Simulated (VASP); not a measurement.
# AsC2 (P4/nmm) in VASP: single point with PBE

Aim: the single point of AsC2 with PBE.

All numbers are computed with VASP 6.6.1; they aren't measurements. Logs are shortened: lines on timing, memory, paths and dates and some standing lists are left out, and cuts for length are marked.

## 1. The cell of the first run

The structure is tetragonal, space group P4/nmm (No. 129). Conventional cell: a = 3.315 Å, b = 3.315 Å, c = 5.854 Å, α = 90.00°, β = 90.00°, γ = 90.00°. C (site symmetry -4m2) has 4 As at 2.31 Å and 8 C at 2.34 to 2.52 Å within 3.1 Å. Within 3.6 Å of C (site symmetry 4mm) lie 6 As at 2.34 to 3.51 Å and 12 C at 2.52 to 3.31 Å. Within 3.1 Å of As (site symmetry 4mm) lie 9 C at 2.31 to 2.36 Å.

## 2. Single point, PBE

File INCAR:

```
SYSTEM = AsC2
PREC = Accurate ; ENCUT = 600
EDIFF = 1E-6 ; ISMEAR = -1
SIGMA = 0.0164 ; LREAL = .False.
LASPH = .True. ; NELM = 120
ALGO = Normal ; ISIF = 2
LWAVE = .False. ; LCHARG = .False.
GGA = PE ; NBANDS = 22
GGA_COMPAT = .False.
```

File KPOINTS:

```
Automatic mesh
0
Gamma
  10 10 6
  0 0 0
```

File POSCAR:

```
AsC2
1.0
    3.3149240000      0.0000000000      0.0000000000
    0.0000000000      3.3149240000      0.0000000000
    0.0000000000      0.0000000000      5.8538770000
C As
4 2
Direct
    0.0000000000      0.0000000000      0.0000000000
    0.5000000000      0.5000000000      0.0000000000
    0.5000000000      0.0000000000      0.6750000000
    0.0000000000      0.5000000000      0.3250000000
    0.5000000000      0.0000000000      0.2750000000
    0.0000000000      0.5000000000      0.7250000000
```

Potentials or basis: VASP PAW PBE potentials, release 64 (C, As).

Started as:

```console
> cat potpaw_PBE.64/C/POTCAR potpaw_PBE.64/As/POTCAR > POTCAR
> mpirun -np 1 vasp_std > vasp.out
```

OUTCAR:

```text
SYSTEM = AsC2
   PREC = Accurate
   ENCUT = 600
   EDIFF = 1E-6
   ISMEAR = -1
   LREAL = .False.
   LASPH = .True.
   NELM = 120
   ISIF = 2
   GGA = PE

 ion  position               nearest neighbor table
   1  0.000  0.000  0.000-   5 2.31   6 2.31   6 2.31   5 2.31
   2  0.500  0.500  0.000-   5 2.31   6 2.31   5 2.31   6 2.31
   3  0.500  0.000  0.675-   5 2.34   6 2.36   6 2.36   6 2.36   6 2.36
   4  0.000  0.500  0.325-   6 2.34   5 2.36   5 2.36   5 2.36   5 2.36
   5  0.500  0.000  0.275-   1 2.31   2 2.31   2 2.31   1 2.31   3 2.34   4 2.36   4 2.36   4 2.36
                             4 2.36
   6  0.000  0.500  0.725-   1 2.31   2 2.31   1 2.31   2 2.31   4 2.34   3 2.36   3 2.36   3 2.36
                             3 2.36

  LATTYP: Found a simple tetragonal cell.
 ALAT       =     3.3149240000
 C/A-ratio  =     1.7659159003

  Lattice vectors:

 A1 = (   3.3149240000,   0.0000000000,   0.0000000000)
 A2 = (   0.0000000000,   3.3149240000,   0.0000000000)
 A3 = (   0.0000000000,   0.0000000000,   5.8538770000)

Analysis of symmetry for initial positions (statically):
=====================================================================
 Subroutine PRICEL returns:
 Original cell was already a primitive cell.

 Routine SETGRP: Setting up the symmetry group for a
 simple tetragonal supercell.

 Subroutine GETGRP returns: Found 16 space group operations
 (whereof  8 operations were pure point group operations)
 out of a pool of 16 trial point group operations.

The static configuration has the point symmetry D_2d.
 The point group associated with its full space group is D_4h.

Analysis of symmetry for dynamics (positions and initial velocities):
=====================================================================
 Subroutine PRICEL returns:
 Original cell was already a primitive cell.

 Routine SETGRP: Setting up the symmetry group for a
 simple tetragonal supercell.

 Subroutine GETGRP returns: Found 16 space group operations
 (whereof  8 operations were pure point group operations)
 out of a pool of 16 trial point group operations.

The dynamic configuration has the point symmetry D_2d.
 The point group associated with its full space group is D_4h.

 Subroutine INISYM returns: Found 16 space group operations
 (whereof  8 operations are pure point group operations),
 and found     1 'primitive' translations

----------------------------------------------------------------------------------------

                                     Primitive cell

  volume of cell :      64.3266

  direct lattice vectors                    reciprocal lattice vectors
     3.314924000  0.000000000  0.000000000     0.301666041  0.000000000  0.000000000
     0.000000000  3.314924000  0.000000000     0.000000000  0.301666041  0.000000000
     0.000000000  0.000000000  5.853877000     0.000000000  0.000000000  0.170826958

  length of vectors
     3.314924000  3.314924000  5.853877000     0.301666041  0.301666041  0.170826958

  position of ions in fractional coordinates (direct lattice)
     0.000000000  0.000000000  0.000000000
     0.500000000  0.500000000  0.000000000
     0.500000000  0.000000000  0.675000000
     0.000000000  0.500000000  0.325000000
     0.500000000  0.000000000  0.275000000
     0.000000000  0.500000000  0.725000000

  ion indices of the primitive-cell ions
   primitive index   ion index
                 1           1
                 2           2
                 3           3
                 4           4
                 5           5
                 6           6

----------------------------------------------------------------------------------------

 KPOINTS: Automatic mesh

Automatic generation of k-mesh.
 Grid dimensions read from file:
 generate k-points for:   10   10    6

 Generating k-lattice:

  Cartesian coordinates                     Fractional coordinates (reciprocal lattice)
     0.030166604  0.000000000  0.000000000     0.100000000  0.000000000  0.000000000
     0.000000000  0.030166604  0.000000000     0.000000000  0.100000000  0.000000000
     0.000000000  0.000000000  0.028471160     0.000000000  0.000000000  0.166666667

  Length of vectors
     0.030166604  0.030166604  0.028471160

  Shift w.r.t. Gamma in fractional coordinates (k-lattice)
     0.000000000  0.000000000  0.000000000

 Subroutine IBZKPT returns following result:
 ===========================================

 Found     84 irreducible k-points:

 Following reciprocal coordinates:
            Coordinates               Weight
  0.000000  0.000000  0.000000      1.000000
  0.100000  0.000000  0.000000      4.000000
  0.200000  0.000000  0.000000      4.000000
  0.300000  0.000000  0.000000      4.000000
  0.400000  0.000000  0.000000      4.000000
  0.500000  0.000000  0.000000      2.000000
[... 16 lines left out ...]
  0.100000  0.000000  0.166667      8.000000
  0.200000  0.000000  0.166667      8.000000
 [... further k-points ...]
   k-points           NKPTS =     84   k-points in BZ     NKDIM =     84   number of bands    NBANDS=     22
   number of dos      NEDOS =    301   number of ions     NIONS =      6
   total plane-waves  NPLWV =  37632
   dimension x,y,z NGX =    28 NGY =   28 NGZ =   48
   dimension x,y,z NGXF=    56 NGYF=   56 NGZF=   96
   ions per type =               4   2
   NGX,Y,Z   is equivalent  to a cutoff of  14.04, 14.04, 13.63 a.u.
   NGXF,Y,Z  is equivalent  to a cutoff of  28.08, 28.08, 27.26 a.u.
 SYSTEM =  AsC2
   PREC   = accura    normal or accurate (medium, high low for compatibility)
   ISTART =      0    job   : 0-new  1-cont  2-samecut
   ICHARG =      2    charge: 1-file 2-atom 10-const
   ISPIN  =      1    spin polarized calculation?
   LNONCOLLINEAR =      F non collinear calculations
   LSORBIT =      F    spin-orbit coupling
   LASPH  =      T    aspherical Exc in radial PAW
   ENCUT  =  600.0 eV  44.10 Ry    6.64 a.u.   6.62  6.62 11.69*2*pi/ulx,y,z
   NELM   =    120;   NELMIN=  2; NELMDL= -5     # of ELM steps
   EDIFF  = 0.1E-05   stopping-criterion for ELM
   LREAL  =      F    real-space projection
   EDIFFG = 0.1E-04   stopping-criterion for IOM
   NSW    =      0    number of steps for IOM
   IBRION =     -1    ionic relax: 0-MD 1-quasi-New 2-CG
   NFREE  =      0    steps in history (QN), initial steepest desc. (CG)
   ISIF   =      2    stress and relaxation
   ISYM   =      2    0-nonsym 1-usesym 2-fastsym
   POTIM  = 0.5000    time-step for ionic-motion
   TEBEG  =    0.0;   TEEND  =   0.0 temperature during run
   PSTRESS=    0.0 pullay stress
   NELECT =      26.0000    total number of electrons
   NUPDOWN=      -1.0000    fix difference up-down
   EMIN   =  10.00;   EMAX   =-10.00  energy-range for DOS
   EFERMI =   0.00;   METHOD = LEGACY
   ISMEAR =    -1;   SIGMA  =   0.02  broadening in eV -4-tet -1-fermi 0-gaus
   EFERMI_NEDOS =   21; number of points for ismear=-14 and -15
   IALGO  =     38    algorithm
   IMIX   =      4    mixing-type and parameters
     AMIX     =   0.40;   BMIX     =  1.00
     AMIX_MAG =   1.60;   BMIX_MAG =  1.00
  volume/ion in A,a.u.               =      10.72        72.35
  Fermi-wavevector in a.u.,A,eV,Ry     =   1.210419  2.287360 19.934085  1.465114
  Thomas-Fermi vector in A             =   2.345966
   LORBIT       =      0    0 simple, 1 ext, 2 COOP (PROOUT), +10 PAW based schemes
   GGA     = PE    functional components
   LHFCALC =     F    Hartree Fock is set to
   AEXX    =    0.0000 exact exchange contribution
   IVDW    =     0    specifies the selected vdW correction
   LEPSILON=     F    determine dielectric tensor
   LRPA    =     F    only Hartree local field effects (RPA)
 non-spin polarized calculation
  energy-cutoff  :      600.00
  volume of cell :       64.33
 maximum number of plane-waves:      2168
 NGX is ok and might be reduce to    28

 number of electron      26.0000000 magnetization

 Free energy of the ion-electron system (eV)
  ---------------------------------------------------
  ext. energy  EPLUGINS =         0.00000000
  ---------------------------------------------------
  free energy    TOTEN  =       -28.67715269 eV

  energy without entropy =      -28.67479847  energy(sigma->0) =      -28.67597558

 E-fermi :   7.1167     XC(G=0): -11.7651

 val. band max:        7.1103305509   @ k =   0.3000   0.0000   0.0000
 cond. band min:       7.1181718364   @ k =   0.5000   0.1000   0.1667
 fundamental gap:      0.0078412855
 Fermi energy:         7.1166668915

 k-point     1 :       0.0000    0.0000    0.0000
  band No.  band energies     occupation
      1     -10.0627      2.00000
      2      -6.7932      2.00000
      3      -5.0338      2.00000
      4       0.6313      2.00000
      5       0.7316      2.00000
      6       1.6944      2.00000
[... 14 lines left out ...]
     21      13.8813      0.00000
     22      13.8813      0.00000

 k-point     2 :       0.1000    0.0000    0.0000
  band No.  band energies     occupation
      1      -9.9413      2.00000
      2      -6.6742      2.00000
      3      -4.9242      2.00000
      4      -0.7212      2.00000
      5       0.6012      2.00000
      6       1.8170      2.00000
[... 14 lines left out ...]
     21      13.5067      0.00000
     22      13.9586      0.00000

 k-point     3 :       0.2000    0.0000    0.0000
  band No.  band energies     occupation
      1      -9.5782      2.00000
      2      -6.3249      2.00000
      3      -4.5981      2.00000
      4      -2.4700      2.00000
      5       0.2626      2.00000
      6       0.9286      2.00000
[... 14 lines left out ...]
     21      12.9262      0.00000
     22      13.0259      0.00000
[... 476 lines left out ...]
 k-point    23 :       0.1000    0.0000    0.1667
  band No.  band energies     occupation
      1      -9.8504      2.00000
      2      -7.2187      2.00000
      3      -4.1823      2.00000
      4      -0.6607      2.00000
      5       0.5438      2.00000
      6       1.8912      2.00000
[... 14 lines left out ...]
     21      13.7108      0.00000
     22      13.7564      0.00000

 k-point    24 :       0.2000    0.0000    0.1667
  band No.  band energies     occupation
      1      -9.4878      2.00000
      2      -6.8660      2.00000
      3      -3.8694      2.00000
      4      -2.3893      2.00000
      5      -0.1666      2.00000
      6       1.2247      2.00000
[... 14 lines left out ...]
     21      13.2966      0.00000
     22      13.3349      0.00000

 [... further k-points ...]

------------------------ aborting loop because EDIFF is reached ----------------------------------------

  FORCE on cell =-STRESS in cart. coord.  units (eV):
  Direction    XX          YY          ZZ          XY          YZ          ZX
  --------------------------------------------------------------------------------------
  -------------------------------------------------------------------------------------
  Total       -2.5585526     -2.5585526      2.1880872      0.0000000      0.0000000      0.0000000
  in kB      -63.7256370    -63.7256370     54.4984890      0.0000000      0.0000000      0.0000000
  external PRESSURE =     -24.3175950 kB  Pullay stress =       0.0000000 kB

 VOLUME and BASIS-vectors are now :
 -----------------------------------------------------------------------------
  energy-cutoff  :      600.00
  volume of cell :       64.33
      direct lattice vectors                 reciprocal lattice vectors
     3.314924000  0.000000000  0.000000000     0.301666041  0.000000000  0.000000000
     0.000000000  3.314924000  0.000000000     0.000000000  0.301666041  0.000000000
     0.000000000  0.000000000  5.853877000     0.000000000  0.000000000  0.170826958

 POSITION                                       TOTAL-FORCE (eV/Angst)
 -----------------------------------------------------------------------------------
      0.00000      0.00000      0.00000        -0.000000      0.000000      0.000000
      1.65746      1.65746      0.00000         0.000000     -0.000000      0.000000
      1.65746      0.00000      3.95137        -0.000000     -0.000000     -0.900791
      0.00000      1.65746      1.90251         0.000000      0.000000      0.900791
      1.65746      0.00000      1.60982        -0.000000      0.000000      0.599492
      0.00000      1.65746      4.24406        -0.000000      0.000000     -0.599492
 -----------------------------------------------------------------------------------
    total drift:                                0.000000      0.000000      0.000000

  FREE ENERGIE OF THE ION-ELECTRON SYSTEM (eV)
  ---------------------------------------------------
  free  energy   TOTEN  =       -28.6771526869 eV

  energy  without entropy=      -28.6747984742  energy(sigma->0) =      -28.67597558
```

Wall time 89 s (1 thread of Intel Xeon (Emerald Rapids), shared host); peak memory 0.27 GiB.

Results:

```
Free energy            : -28.6772 eV
Pressure               : -2.4 GPa
Largest force          : 0.901 eV/Å
Band gap on the k mesh : zero (bands 13 and 14 overlap by 3.48 eV)
```

Forces on the atoms (eV/Å):
```
C    0.000  0.000  0.000
C    0.000  0.000  0.000
C    0.000  0.000 -0.901
C    0.000  0.000  0.901
As   0.000  0.000  0.599
As   0.000  0.000 -0.599
```

Stress tensor (GPa, compression positive):
```
-6.37  0.00  0.00
 0.00 -6.37  0.00
 0.00  0.00  5.45
```

Caveat: the stress differs along the axes, from -6 to 5 GPa.
